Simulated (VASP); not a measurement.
# CdH2 (Fm-3m) in VASP: settings compared, part 2 of 2

VASP 6.6.1. Earlier steps stand in the parts before.

## 3. Single point, PBE

The input, INCAR:

```
SYSTEM = CdH2
PREC     = Accurate       ! precision mode
ENCUT    = 500            ! plane-wave cutoff, eV
EDIFF    = 1E-6           ! SCF threshold, eV
ISMEAR   = -1             ! smearing method
SIGMA    = 0.02           ! smearing width, eV
LREAL    = .False.        ! projectors in reciprocal space
LASPH    = .True.         ! aspherical terms in the spheres
NELM     = 120            ! most SCF steps
ALGO     = Normal         ! electronic algorithm
ISIF     = 2              ! what is computed and relaxed
LWAVE    = .False.        ! write WAVECAR
LCHARG   = .False.        ! write CHGCAR
GGA      = PE             ! functional
NBANDS   = 14             ! bands
GGA_COMPAT= .False.
```

The input, KPOINTS:

```
regular mesh
0
Gamma
  6 6 6
  0 0 0
```

The input, POSCAR:

```
CdH2
1.0
    0.0000000000      2.5271675656      2.5271675656
    2.5271675656      0.0000000000      2.5271675656
    2.5271675656      2.5271675656      0.0000000000
Cd H
1 2
Direct
    0.0000000000      0.0000000000      0.0000000000
    0.2500000000      0.2500000000      0.2500000000
    0.7500000000      0.7500000000      0.7500000000
```

Potentials or basis: VASP PAW PBE potentials, release 64 (Cd, H).

Started as:

```sh
cat potpaw_PBE.64/Cd/POTCAR potpaw_PBE.64/H/POTCAR > POTCAR
mpirun -np 1 vasp_std > vasp.out
```

OUTCAR:

```text
SYSTEM = CdH2
   PREC = Accurate
   ENCUT = 500
   EDIFF = 1E-6
   ISMEAR = -1
   LREAL = .False.
   LASPH = .True.
   NELM = 120
   ISIF = 2
   GGA = PE

 ion  position               nearest neighbor table
   1  0.000  0.000  0.000-   3 2.19   3 2.19   3 2.19   2 2.19   3 2.19   2 2.19   2 2.19   2 2.19

   2  0.250  0.250  0.250-   1 2.19   1 2.19   1 2.19   1 2.19
   3  0.750  0.750  0.750-   1 2.19   1 2.19   1 2.19   1 2.19

  LATTYP: Found a face centered cubic cell.
 ALAT       =     5.0543351312

  Lattice vectors:

[... 451 lines left out ...]

  FORCE on cell =-STRESS in cart. coord.  units (eV):
  Direction    XX          YY          ZZ          XY          YZ          ZX
  --------------------------------------------------------------------------------------
  -------------------------------------------------------------------------------------
  Total        0.3729448      0.3729448      0.3729448      0.0000000     -0.0000000     -0.0000000
  in kB       18.5107083     18.5107083     18.5107083      0.0000000     -0.0000000     -0.0000000
  external PRESSURE =      18.5107083 kB  Pullay stress =       0.0000000 kB

 VOLUME and BASIS-vectors are now :
 -----------------------------------------------------------------------------
  energy-cutoff  :      500.00
  volume of cell :       32.28
      direct lattice vectors                 reciprocal lattice vectors
     0.000000000  2.527167566  2.527167566    -0.197849959  0.197849959  0.197849959
     2.527167566  0.000000000  2.527167566     0.197849959 -0.197849959  0.197849959
     2.527167566  2.527167566  0.000000000     0.197849959  0.197849959 -0.197849959

 POSITION                                       TOTAL-FORCE (eV/Angst)
 -----------------------------------------------------------------------------------
      0.00000      0.00000      0.00000         0.000000      0.000000      0.000000
      1.26358      1.26358      1.26358        -0.000000      0.000000      0.000000
      3.79075      3.79075      3.79075        -0.000000     -0.000000     -0.000000
 -----------------------------------------------------------------------------------
    total drift:                               -0.000000     -0.000000      0.000000

  FREE ENERGIE OF THE ION-ELECTRON SYSTEM (eV)
  ---------------------------------------------------
  free  energy   TOTEN  =        -5.8302404614 eV

  energy  without entropy=       -5.8283167658  energy(sigma->0) =       -5.82927861
```

OSZICAR:

```text
N       E                     dE             d eps       ncg     rms          rms(c)
DAV:   1     0.721645180609E+02    0.72165E+02   -0.72727E+03   464   0.917E+02
DAV:   2    -0.458087536301E+01   -0.76745E+02   -0.72131E+02   520   0.228E+02
DAV:   3    -0.644542824847E+01   -0.18646E+01   -0.18619E+01   550   0.377E+01
DAV:   4    -0.644836128063E+01   -0.29330E-02   -0.29330E-02   532   0.156E+00
DAV:   5    -0.644837048287E+01   -0.92022E-05   -0.92022E-05   570   0.821E-02    0.775E+00
DAV:   6    -0.590006559381E+01    0.54830E+00   -0.54454E-01   518   0.109E+01    0.552E+00
DAV:   7    -0.582894146347E+01    0.71124E-01   -0.19404E-01   466   0.301E+00    0.228E+00
DAV:   8    -0.582997859573E+01   -0.10371E-02   -0.33151E-02   514   0.191E+00    0.277E-01
DAV:   9    -0.583034590321E+01   -0.36731E-03   -0.23069E-03   472   0.483E-01    0.373E-01
DAV:  10    -0.583023197799E+01    0.11393E-03   -0.64653E-04   502   0.276E-01    0.611E-02
DAV:  11    -0.583023691107E+01   -0.49331E-05   -0.15146E-05   520   0.327E-02    0.139E-02
DAV:  12    -0.583024046753E+01   -0.35565E-05   -0.50644E-06   490   0.131E-02    0.209E-03
DAV:  13    -0.583024046143E+01    0.60968E-08   -0.99323E-08   308   0.336E-03
   1 F= -.58302405E+01 E0= -.58292786E+01  d E =-.192370E-02
```

stdout:

```text
POSCAR found type information on POSCAR CdH
 POSCAR found :  2 types and       3 ions
 scaLAPACK will be used
 LDA part: xc-table for (Slater+PW92), standard interpolation
 POSCAR, INCAR and KPOINTS ok, starting setup
 FFT: planning ... GRIDC
 FFT: planning ... GRID_SOFT
 FFT: planning ... GRID
 WAVECAR not read
 entering main loop
```

Wall time 11 s (1 thread of Intel Xeon (Emerald Rapids), shared host); peak memory 0.15 GiB.

Results:

* Free energy: -5.8302 eV
* Pressure: 1.9 GPa
* Band gap on the k mesh: zero (bands 7 and 8 overlap by 0.87 eV)

Caveat: the structure was generated, so it needn't be the stable form of CdH2.

## 4. Single point, PBE, non-collinear spin, zero start, spin-orbit coupling

The input, INCAR:

```
ALGO = Normal
EDIFF = 1E-6
ENCUT = 500
GGA = PE
GGA_COMPAT = False
ISIF = 2
ISMEAR = -1
LASPH = True
LCHARG = True
LNONCOLLINEAR = True
LORBIT = 11
LORBMOM = True
LREAL = False
LSORBIT = True
LVHAR = True
LWAVE = False
MAGMOM = 0 0 0 0 0 0 0 0 0
NBANDS = 27
NELM = 200
PREC = Accurate
SIGMA = 0.02
```

The input, KPOINTS:

```
k-points
0
Gamma
  6 6 6
```

POSCAR is that of step 3.

Potentials or basis: VASP PAW PBE potentials, release 64 (Cd, H).

Started as:

```sh
cat potpaw_PBE.64/Cd/POTCAR potpaw_PBE.64/H/POTCAR > POTCAR
mpirun -np 1 vasp_ncl > vasp.out
```

OUTCAR:

```text
EDIFF = 1E-6
   ENCUT = 500
   GGA = PE
   ISIF = 2
   ISMEAR = -1
   LASPH = True
   LNONCOLLINEAR = True
   LORBIT = 11
   LREAL = False
   LSORBIT = True
   NELM = 200
   PREC = Accurate

 ion  position               nearest neighbor table
   1  0.000  0.000  0.000-   3 2.19   3 2.19   3 2.19   2 2.19   3 2.19   2 2.19   2 2.19   2 2.19

   2  0.250  0.250  0.250-   1 2.19   1 2.19   1 2.19   1 2.19
   3  0.750  0.750  0.750-   1 2.19   1 2.19   1 2.19   1 2.19

  LATTYP: Found a face centered cubic cell.
 ALAT       =     5.0543351312

  Lattice vectors:

 A1 = (   0.0000000000,   2.5271675656,   2.5271675656)
 A2 = (   2.5271675656,   0.0000000000,   2.5271675656)
 A3 = (   2.5271675656,   2.5271675656,   0.0000000000)

Analysis of symmetry for initial positions (statically):
=====================================================================
 Subroutine PRICEL returns:
 Original cell was already a primitive cell.

 Routine SETGRP: Setting up the symmetry group for a
 face centered cubic supercell.

[... 722 lines left out ...]
    -0.0013738    -0.0013738    -0.0041742     0.0000000    -0.0013914
    -0.0055656    -0.0013914     0.0000000    -0.0013914     0.0000000
 l=   3
     0.0000000     0.0000000     0.0000000     0.0000000     0.0000000     0.0000000     0.0000000
     0.0000000     0.0000000     0.0000000     0.0000000     0.0000000     0.0000000     0.0000000
     0.0000000     0.0000000     0.0000000     0.0000000     0.0000000     0.0000000     0.0000000
     0.0000000     0.0000000     0.0000000     0.0000000     0.0000000     0.0000000     0.0000000
[... 29 lines left out ...]
 l=   2
     0.0000000     0.0000000     0.0000000     0.0000000     0.0000000
     0.0000000     0.0000000     0.0000000     0.0000000     0.0000000
     0.0000000     0.0000000     0.0000000     0.0000000     0.0000000
     0.0000000     0.0000000     0.0000000     0.0000000     0.0000000
     0.0000000     0.0000000     0.0000000     0.0000000     0.0000000
 l=   3
     0.0000000     0.0000000     0.0000000     0.0000000     0.0000000     0.0000000     0.0000000
     0.0000000     0.0000000     0.0000000     0.0000000     0.0000000     0.0000000     0.0000000
     0.0000000     0.0000000     0.0000000     0.0000000     0.0000000     0.0000000     0.0000000
     0.0000000     0.0000000     0.0000000     0.0000000     0.0000000     0.0000000     0.0000000
     0.0000000     0.0000000     0.0000000     0.0000000     0.0000000     0.0000000     0.0000000
     0.0000000     0.0000000     0.0000000     0.0000000     0.0000000     0.0000000     0.0000000
     0.0000000     0.0000000     0.0000000     0.0000000     0.0000000     0.0000000     0.0000000

 total charge

# of ion       s       p       d       tot
------------------------------------------
    1        0.403   0.262   9.568  10.233
    2        0.499   0.008   0.000   0.506
    3        0.499   0.008   0.000   0.506
--------------------------------------------------
tot          1.401   0.277   9.568  11.246

 magnetization (x)

# of ion       s       p       d       tot
------------------------------------------
    1        0.000   0.000   0.000   0.000
    2        0.000   0.000   0.000   0.000
    3        0.000   0.000   0.000   0.000
--------------------------------------------------
tot          0.000   0.000   0.000   0.000

 magnetization (y)

# of ion       s       p       d       tot
------------------------------------------
    1        0.000   0.000  -0.000   0.000
    2        0.000   0.000   0.000   0.000
    3        0.000   0.000   0.000   0.000
--------------------------------------------------
tot          0.000   0.000  -0.000   0.000

 magnetization (z)

# of ion       s       p       d       tot
------------------------------------------
    1        0.000  -0.000   0.000  -0.000
    2        0.000   0.000   0.000   0.000
    3        0.000   0.000   0.000   0.000
--------------------------------------------------
tot          0.000  -0.000   0.000   0.000
```

stdout:

```text
POSCAR found type information on POSCAR CdH
 POSCAR found :  2 types and       3 ions
 scaLAPACK will be used
 LDA part: xc-table for (Slater+PW92), standard interpolation
 POSCAR, INCAR and KPOINTS ok, starting setup
 FFT: planning ... GRIDC
 FFT: planning ... GRID_SOFT
 FFT: planning ... GRID
 WAVECAR not read
 entering main loop
```

Run time: 52 s. Hardware: 1 thread of Intel Xeon 8481C, shared host; peak memory 0.24 GiB.

Results:

| Item | Value |
| --- | --- |
| Free energy | -5.8571 eV |
| Pressure | 1.8 GPa |
| Net moment | 0.00 μB per cell |
| Valence electrons inside the program's atomic spheres | Cd 10.23; H 0.51 |

Moments on the atoms (μB; x, y, z):
```
Cd  0.00 0.00 0.00
H   0.00 0.00 0.00
H   0.00 0.00 0.00
```

Caveat: the structure was generated, so it needn't be the stable form of CdH2.

## 5. The runs side by side

| level | potentials or basis | spin | k mesh | gap on the mesh (eV) | pressure (GPa) |
| --- | --- | --- | --- | --- | --- |
| LDA | VASP PAW LDA potentials, release 64 (Cd, H) | off | 4 × 4 × 4 | none | -4.0 |
| PBE | VASP PAW PBE potentials, release 64 (Cd, H) | off | 6 × 6 × 6 | none | 1.9 |
| PBE | VASP PAW PBE potentials, release 64 (Cd, H) | non-collinear, zero start, SOC | 6 × 6 × 6 | - | 1.8 |

Alike in all rows: task single point; cell as given; cutoff (eV) 500; smearing fermi-dirac 0.02 eV.

Caveats: some runs use coarse meshes; the structure was generated, so it needn't be the stable form of CdH2.

Total energies depend on the potentials used, so only differences within one code and one set of settings carry meaning.
